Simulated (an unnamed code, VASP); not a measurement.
## P in VASP and in the unnamed code

INCAR

```
ALGO = Normal
EDIFF = 1E-7
ENCUT = 520
GGA = PS
ISIF = 2
ISMEAR = 0
IVDW = 12
LASPH = T
LCHARG = F
LREAL = F
LWAVE = F
NBANDS = 8
NELM = 60
PREC = Accurate
SIGMA = 0.15
```

KPOINTS

```
k-points
0
Gamma
  12 12 12
```

File POSCAR:

```
P
1.0
    4.2088112845      0.0000000000      0.0000000000
    0.0000000000      4.2088112845      0.0000000000
    0.0000000000      0.0000000000      4.3123300000
P
1
Direct
    0.0000000000      0.0000000000      0.0000000000
```

Input for the unnamed code:

```yaml
crystal:
  lattice:
    - [4.2088112845, 0.0, 0.0]
    - [0.0, 4.2088112845, 0.0]
    - [0.0, 0.0, 4.31233]
  atoms:
    - { symbol: P, position: [0.0, 0.0, 0.0] }
basis:
  ecutwfc: 420
kpoints:
  mp_grid: { grid: [12, 12, 12] }
hamiltonian:
  xc: pbesol
  dispersion: d3bj
scf:
  occupations: { method: gaussian, width: 0.15 }
output:
  forces: true
  stress: true
  eigenvalues: true
  write_density: true
  write_potential: true
  elf: true
  volumetric_format: npy
```

Change from the starting cell: strain -0.015 along x and y, -0.015 along z, atoms carried along.

Alike in both runs: task single point; functional PBEsol; dispersion D3(BJ); k mesh 12 × 12 × 12; occupations gaussian, width 0.15 eV; no spin polarisation.

```csv
,VASP,unnamed code
version,VASP 6.6.1,unnamed code
potentials or method,"VASP PAW PBE potentials, release 64 (P)","scalar-relativistic, plane waves, PAW"
plane-wave cutoff (eV),520,420
valence electrons in the cell,5,5
```

|  | VASP | unnamed code | unnamed code less VASP |
| --- | --- | --- | --- |
| gap on the k mesh at the Fermi level (eV) | none | none | - |
| pressure (GPa) | -4.5 | -4.5 | +0.01 |
| traceless stress, the component that is largest in VASP (GPa) | 0.29 | 0.29 | 0.000 |

VASP's potentials were made for PBE, not for PBEsol. A gap of «none» marks a metal or a gap that the smearing closes.

Run times:

- unnamed code: 6.8 s of wall time on 1 thread of an Arm Neoverse V2, started by `dft run input.yaml --threads 1 --pin off --max-ram 2560MiB --backend cpu --events-out ev --progress --plain --runs-dir out`.

Each run was timed once on a host shared with other jobs, which can slow it. A time includes anything else that the run computed. The unnamed code was a development build. These times show the scale of the cost.
